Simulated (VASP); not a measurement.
# Cs (Im-3m) in VASP: single point with PBE

Aim: the single point of Cs with PBE.

Everything below comes from runs of VASP 6.6.1. Logs are shortened: lines on timing, memory, paths and dates and some standing lists are left out, and cuts for length are marked.

## Step 1: The cell of the first run

The structure is cubic, space group Im-3m (No. 229). Conventional cell: a = 6.082 Å, b = 6.082 Å, c = 6.082 Å, α = 90.00°, β = 90.00°, γ = 90.00°.

## Step 2: Single point, PBE

File POSCAR:

```
Cs
1.0
   -3.0412140000      3.0412140000      3.0412140000
    3.0412140000     -3.0412140000      3.0412140000
    3.0412140000      3.0412140000     -3.0412140000
Cs
1
Direct
    0.0000000000      0.0000000000      0.0000000000
```

File INCAR.step1:

```
SYSTEM = Cs
ALGO = Normal
EDIFF = 1E-6
ENCUT = 400
GGA = PE
GGA_COMPAT = .False.
ISIF = 2
ISMEAR = -1
LASPH = .True.
LCHARG = .True.
LORBIT = 11
LREAL = .False.
LWAVE = .False.
NBANDS = 10
NEDOS = 2001
NELM = 120
PREC = Accurate
SIGMA = 0.0586
```

File KPOINTS.step1:

```
k-points
0
Gamma
  8 8 8
  0 0 0
```

File INCAR.step2:

```
SYSTEM = Cs
ALGO = Normal
EDIFF = 1E-6
ENCUT = 400
GGA = PE
GGA_COMPAT = .False.
ICHARG = 11
ISIF = 2
ISMEAR = -5
LASPH = .True.
LCHARG = .False.
LORBIT = 11
LREAL = .False.
LWAVE = .False.
NBANDS = 10
NEDOS = 2001
NELM = 120
PREC = Accurate
SIGMA = 0.0586
```

File KPOINTS.step2:

```
k-points
0
Gamma
  12 12 12
  0 0 0
```

Potentials or basis: VASP PAW PBE potentials, release 64 (Cs_sv).

The run is started by

```console
$ cat potpaw_PBE.64/Cs_sv/POTCAR > POTCAR
$ cp INCAR.step1 INCAR
$ cp KPOINTS.step1 KPOINTS
$ mpirun -np 1 vasp_std > vasp.out
$ cp INCAR.step2 INCAR
$ cp KPOINTS.step2 KPOINTS
$ mpirun -np 1 vasp_std > vasp.out
```

OUTCAR:

```text
SYSTEM = Cs
   EDIFF = 1E-6
   ENCUT = 400
   GGA = PE
   ICHARG = 11
   ISIF = 2
   ISMEAR = -5
   LASPH = .True.
   LORBIT = 11
   LREAL = .False.
   NELM = 120
   PREC = Accurate

 ion  position               nearest neighbor table
   1  0.000  0.000  0.000-

  LATTYP: Found a body centered cubic cell.
 ALAT       =     6.0824280000

  Lattice vectors:

 A1 = (  -3.0412140000,   3.0412140000,   3.0412140000)
 A2 = (   3.0412140000,  -3.0412140000,   3.0412140000)
 A3 = (   3.0412140000,   3.0412140000,  -3.0412140000)

Analysis of symmetry for initial positions (statically):
=====================================================================
 Subroutine PRICEL returns:
 Original cell was already a primitive cell.

 Routine SETGRP: Setting up the symmetry group for a
 body centered cubic supercell.

 Subroutine GETGRP returns: Found 48 space group operations
 (whereof 48 operations were pure point group operations)
 out of a pool of 48 trial point group operations.

The static configuration has the point symmetry O_h .

Analysis of symmetry for dynamics (positions and initial velocities):
=====================================================================
 Subroutine PRICEL returns:
 Original cell was already a primitive cell.

 Routine SETGRP: Setting up the symmetry group for a
 body centered cubic supercell.

 Subroutine GETGRP returns: Found 48 space group operations
 (whereof 48 operations were pure point group operations)
 out of a pool of 48 trial point group operations.

The dynamic configuration has the point symmetry O_h .

 Subroutine INISYM returns: Found 48 space group operations
 (whereof 48 operations are pure point group operations),
 and found     1 'primitive' translations

----------------------------------------------------------------------------------------

                                     Primitive cell

  volume of cell :     112.5125

  direct lattice vectors                    reciprocal lattice vectors
    -3.041214000  3.041214000  3.041214000     0.000000000  0.164408029  0.164408029
     3.041214000 -3.041214000  3.041214000     0.164408029  0.000000000  0.164408029
     3.041214000  3.041214000 -3.041214000     0.164408029  0.164408029  0.000000000

  length of vectors
     5.267537165  5.267537165  5.267537165     0.232508065  0.232508065  0.232508065

  position of ions in fractional coordinates (direct lattice)
     0.000000000  0.000000000  0.000000000

  ion indices of the primitive-cell ions
   primitive index   ion index
                 1           1

----------------------------------------------------------------------------------------

 KPOINTS: k-points

Automatic generation of k-mesh.
 Grid dimensions read from file:
 generate k-points for:   12   12   12

 Generating k-lattice:

  Cartesian coordinates                     Fractional coordinates (reciprocal lattice)
     0.000000000  0.013700669  0.013700669     0.083333333  0.000000000  0.000000000
     0.013700669  0.000000000  0.013700669     0.000000000  0.083333333  0.000000000
     0.013700669  0.013700669  0.000000000     0.000000000  0.000000000  0.083333333

  Length of vectors
     0.019375672  0.019375672  0.019375672

  Shift w.r.t. Gamma in fractional coordinates (k-lattice)
     0.000000000  0.000000000  0.000000000

 TETIRR: Found   1910 inequivalent tetrahedra from    10368

 Subroutine IBZKPT returns following result:
 ===========================================

 Found     72 irreducible k-points:

 Following reciprocal coordinates:
            Coordinates               Weight
  0.000000  0.000000  0.000000      1.000000
  0.083333  0.000000  0.000000     12.000000
  0.166667  0.000000  0.000000     12.000000
  0.250000  0.000000  0.000000     12.000000
  0.333333  0.000000  0.000000     12.000000
  0.416667  0.000000  0.000000     12.000000
[... 16 lines left out ...]
  0.333333  0.083333  0.083333     24.000000
  0.416667  0.083333  0.083333     12.000000
 [... further k-points ...]
   k-points           NKPTS =     72   k-points in BZ     NKDIM =     72   number of bands    NBANDS=     10
   number of dos      NEDOS =   2001   number of ions     NIONS =      1
   total plane-waves  NPLWV =  46656
   dimension x,y,z NGX =    36 NGY =   36 NGZ =   36
   dimension x,y,z NGXF=    72 NGYF=   72 NGZF=   72
   ions per type =               1
   NGX,Y,Z   is equivalent  to a cutoff of  11.36, 11.36, 11.36 a.u.
   NGXF,Y,Z  is equivalent  to a cutoff of  22.72, 22.72, 22.72 a.u.
 SYSTEM =  Cs
   PREC   = accura    normal or accurate (medium, high low for compatibility)
   ISTART =      0    job   : 0-new  1-cont  2-samecut
   ICHARG =     11    charge: 1-file 2-atom 10-const
   ISPIN  =      1    spin polarized calculation?
   LNONCOLLINEAR =      F non collinear calculations
   LSORBIT =      F    spin-orbit coupling
   LASPH  =      T    aspherical Exc in radial PAW
   ENCUT  =  400.0 eV  29.40 Ry    5.42 a.u.   8.59  8.59  8.59*2*pi/ulx,y,z
   NELM   =    120;   NELMIN=  2; NELMDL=  0     # of ELM steps
   EDIFF  = 0.1E-05   stopping-criterion for ELM
   LREAL  =      F    real-space projection
[... 7 lines left out ...]
   TEBEG  =    0.0;   TEEND  =   0.0 temperature during run
   PSTRESS=    0.0 pullay stress
   NELECT =       9.0000    total number of electrons
   NUPDOWN=      -1.0000    fix difference up-down
   EMIN   =  10.00;   EMAX   =-10.00  energy-range for DOS
   EFERMI =   0.00;   METHOD = LEGACY
   ISMEAR =    -5;   SIGMA  =   0.06  broadening in eV -4-tet -1-fermi 0-gaus
   EFERMI_NEDOS =   21; number of points for ismear=-14 and -15
   IALGO  =     38    algorithm
   IMIX   =      4    mixing-type and parameters
     AMIX     =   0.40;   BMIX     =  1.00
     AMIX_MAG =   1.60;   BMIX_MAG =  1.00
  volume/ion in A,a.u.               =     112.51       759.27
  Fermi-wavevector in a.u.,A,eV,Ry     =   0.705378  1.332971  6.769693  0.497558
  Thomas-Fermi vector in A             =   1.790873
   LORBIT       =     11    0 simple, 1 ext, 2 COOP (PROOUT), +10 PAW based schemes
   GGA     = PE    functional components
   LHFCALC =     F    Hartree Fock is set to
   AEXX    =    0.0000 exact exchange contribution
   IVDW    =     0    specifies the selected vdW correction
   LEPSILON=     F    determine dielectric tensor
   LRPA    =     F    only Hartree local field effects (RPA)
 non-spin polarized calculation
 Fermi weights with tetrahedron method with Bloechl corrections
  energy-cutoff  :      400.00
  volume of cell :      112.51
 maximum number of plane-waves:      2093

 number of electron       9.0000002 magnetization

 Free energy of the ion-electron system (eV)
  ---------------------------------------------------
  ext. energy  EPLUGINS =         0.00000000
  ---------------------------------------------------
  free energy    TOTEN  =        -0.84914355 eV

  energy without entropy =       -0.84914355  energy(sigma->0) =       -0.84914355

 E-fermi :   0.5229     XC(G=0):  -5.4619

 val. band max:        0.4724695867   @ k =   0.3333   0.0833   0.0833
 cond. band min:       0.5302293603   @ k =  -0.3333   0.4167   0.1667
 fundamental gap:      0.0577597736
 Fermi energy:         0.5229333642

 k-point     1 :       0.0000    0.0000    0.0000
  band No.  band energies     occupation
      1     -23.3345      2.00000
      2     -10.0755      2.00000
      3     -10.0755      2.00000
      4     -10.0755      2.00000
      5      -1.1909      2.00000
      6       3.0151      0.00000
      7       3.0151      0.00000
      8       3.0151      0.00000
      9       3.8894      0.00000
     10       3.8894      0.00000

 k-point     2 :       0.0833    0.0000    0.0000
  band No.  band energies     occupation
      1     -23.3340      2.00000
      2     -10.0858      2.00000
      3     -10.0788      2.00000
      4     -10.0755      2.00000
      5      -1.1121      2.00000
      6       2.9283      0.00000
      7       2.9434      0.00000
      8       3.0940      0.00000
      9       3.7516      0.00000
     10       3.8740      0.00000

 k-point     3 :       0.1667    0.0000    0.0000
  band No.  band energies     occupation
      1     -23.3326      2.00000
      2     -10.1136      2.00000
      3     -10.0879      2.00000
      4     -10.0756      2.00000
      5      -0.8840      2.00000
      6       2.6569      0.00000
      7       2.7253      0.00000
      8       3.3282      0.00000
      9       3.6604      0.00000
     10       3.8564      0.00000

 k-point     4 :       0.2500    0.0000    0.0000
  band No.  band energies     occupation
      1     -23.3308      2.00000
      2     -10.1509      2.00000
      3     -10.1001      2.00000
      4     -10.0756      2.00000
      5      -0.5312      2.00000
      6       2.2473      0.00000
      7       2.5003      0.00000
      8       3.7099      0.00000
      9       3.7371      0.00000
     10       3.8873      0.00000
[... 222 lines left out ...]
 k-point    22 :       0.2500    0.0833    0.0833
  band No.  band energies     occupation
      1     -23.3286      2.00000
      2     -10.1887      2.00000
      3     -10.1125      2.00000
      4     -10.0845      2.00000
      5       0.0380      2.03718
      6       1.8405      0.00000
      7       2.1284      0.00000
      8       3.9224      0.00000
      9       4.1203      0.00000
     10       4.2892      0.00000

 k-point    23 :       0.3333    0.0833    0.0833
  band No.  band energies     occupation
      1     -23.3274      2.00000
      2     -10.2067      2.00000
      3     -10.1255      2.00000
      4     -10.0851      2.00000
      5       0.4725      1.33063
      6       1.5561      0.00000
      7       2.0280      0.00000
      8       3.8558      0.00000
      9       4.2759      0.00000
     10       4.6059      0.00000

 k-point    24 :       0.4167    0.0833    0.0833
  band No.  band energies     occupation
      1     -23.3270      2.00000
      2     -10.2131      2.00000
      3     -10.1304      2.00000
      4     -10.0853      2.00000
      5       0.7058     -0.09765
      6       1.4007      0.00000
      7       1.9943      0.00000
      8       3.7614      0.00000
      9       4.3692      0.00000
     10       4.7405      0.00000

 [... further k-points ...]

------------------------ aborting loop because EDIFF is reached ----------------------------------------

  FORCE on cell =-STRESS in cart. coord.  units (eV):
  Direction    XX          YY          ZZ          XY          YZ          ZX
  --------------------------------------------------------------------------------------
  -------------------------------------------------------------------------------------
  Total        0.0433949      0.0433949      0.0433949     -0.0000000      0.0000000     -0.0000000
  in kB        0.6179423      0.6179423      0.6179423     -0.0000000      0.0000000     -0.0000000
  external PRESSURE =       0.6179423 kB  Pullay stress =       0.0000000 kB

 VOLUME and BASIS-vectors are now :
 -----------------------------------------------------------------------------
  energy-cutoff  :      400.00
  volume of cell :      112.51
      direct lattice vectors                 reciprocal lattice vectors
    -3.041214000  3.041214000  3.041214000     0.000000000  0.164408029  0.164408029
     3.041214000 -3.041214000  3.041214000     0.164408029  0.000000000  0.164408029
     3.041214000  3.041214000 -3.041214000     0.164408029  0.164408029  0.000000000

 POSITION                                       TOTAL-FORCE (eV/Angst)
 -----------------------------------------------------------------------------------
      0.00000      0.00000      0.00000        -0.000000      0.000000     -0.000000
 -----------------------------------------------------------------------------------
    total drift:                               -0.000000     -0.000000      0.000000

  FREE ENERGIE OF THE ION-ELECTRON SYSTEM (eV)
  ---------------------------------------------------
  free  energy   TOTEN  =        -0.8491435516 eV

  energy  without entropy=       -0.8491435516  energy(sigma->0) =       -0.84914355

 total charge

# of ion       s       p       d       tot
------------------------------------------
    1        1.864   4.681   0.010   6.554
```

Wall time 79 s (1 thread of Intel Xeon 8481C, shared host); peak memory 0.21 GiB.

What came out:

| Quantity | Value |
| --- | --- |
| Valence electrons inside the program's atomic spheres | Cs 6.55 |

Caveat: spin-orbit coupling is left out, which moves the levels of the heavy elements.
